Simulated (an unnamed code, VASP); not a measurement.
# Two plane-wave programs on ZrS2

File INCAR:

```
SYSTEM = ZrS2
PREC = Accurate
ENCUT = 400
EDIFF = 1E-6
ISMEAR = 0
SIGMA = 0.04
LREAL = .False.
LASPH = .True.
NELM = 120
ALGO = Normal
ISIF = 2
LWAVE = .False.
LCHARG = .False.
LDIPOL = .True.
IDIPOL = 3
DIPOL = 0.5 0.5 0.625
GGA = PS
IVDW = 12
NBANDS = 46
GGA_COMPAT = .False.
NELMDL = -8
```

The input KPOINTS:

```
Automatic mesh
0
Gamma
  6 6 1
  0 0 0
```

File POSCAR:

```
ZrS2
1.0
    6.2444288613      0.0000000000      0.0000000000
   -3.1222144306      5.4078340654      0.0000000000
    0.0000000000      0.0000000000     24.2400000000
S Zr
6 3
Direct
    0.7777780000      0.5555560000      0.5659509567
    0.4475144849      0.8940803532      0.5651239292
    0.1127941735      0.2261034509      0.5649301319
    0.4440254653      0.2242508287      0.6854757370
    0.1140128474      0.5598238052      0.6853240631
    0.7800019460      0.8914231772      0.6852816254
    0.4457485772      0.5581467411      0.6251390774
    0.1130567318      0.8921282052      0.6245507561
    0.7793543355      0.2250186815      0.6259783271
```

Input for the unnamed code:

```yaml
crystal:
  lattice:
    - [6.2444288613, 0.0, 0.0]
    - [-3.1222144306, 5.4078340654, 0.0]
    - [0.0, 0.0, 24.24]
  atoms:
    - { symbol: S, position: [0.777778, 0.555556, 0.5659509567] }
    - { symbol: S, position: [0.4475144849, 0.8940803532, 0.5651239292] }
    - { symbol: S, position: [0.1127941735, 0.2261034509, 0.5649301319] }
    - { symbol: Zr, position: [0.4457485772, 0.5581467411, 0.6251390774] }
    - { symbol: Zr, position: [0.1130567318, 0.8921282052, 0.6245507561] }
    - { symbol: Zr, position: [0.7793543355, 0.2250186815, 0.6259783271] }
    - { symbol: S, position: [0.4440254653, 0.2242508287, 0.685475737] }
    - { symbol: S, position: [0.1140128474, 0.5598238052, 0.6853240631] }
    - { symbol: S, position: [0.780001946, 0.8914231772, 0.6852816254] }
basis:
  ecutwfc: 420
kpoints:
  mp_grid: { grid: [6, 6, 1] }
hamiltonian:
  xc: pbesol
  dispersion: d3bj
  pseudopotentials: { kind: paw, paw: { folder: soft_1 } }
scf:
  occupations: { method: gaussian, width: 0.04 }
  n_extra_bands: 9
  max_iter: 160
output:
  forces: true
  eigenvalues: true
  write_density: true
  write_potential: true
  elf: true
  volumetric_format: npy
efield:
  axis: 3
  dipole_correction: true
```

Alike in both runs: task single point; functional PBEsol; dispersion D3(BJ); k mesh 6 × 6 × 1; occupations gaussian, width 0.04 eV; no spin polarisation.

|  | VASP | unnamed code |
| --- | --- | --- |
| version | VASP 6.6.1 | unnamed code |
| potentials or method | VASP PAW PBE potentials, release 64 (S, Zr_sv), cutoff 400 eV | scalar-relativistic, plane waves, PAW |
| valence electrons in the cell | 72 | 72 |

The unnamed code gave:

- gap on the k mesh at the Fermi level (eV): 0.96
- least direct gap on the mesh (eV): 1.54
- rms of the force components (eV/Å): 0.047

Q: What did VASP give for the same quantities?

A: gap on the k mesh at the Fermi level (eV): 0.96; least direct gap on the mesh (eV): 1.54; rms of the force components (eV/Å): 0.051.

VASP's potentials were made for PBE, not for PBEsol, and the unnamed code warns of the same on its side.

How long it took:

- unnamed code: 35 s of wall time on 2 threads of an AMD EPYC 7R13 (Zen 3), started by `dft run input.yaml --threads 2 --pin off --max-ram 22528MiB --backend cpu --events-out ev --progress --plain --runs-dir out`.

Each run was timed once on a host shared with other jobs, which can slow it. A run may also have computed things that aren't shown. The unnamed code was a development build. These times show the scale of the cost.
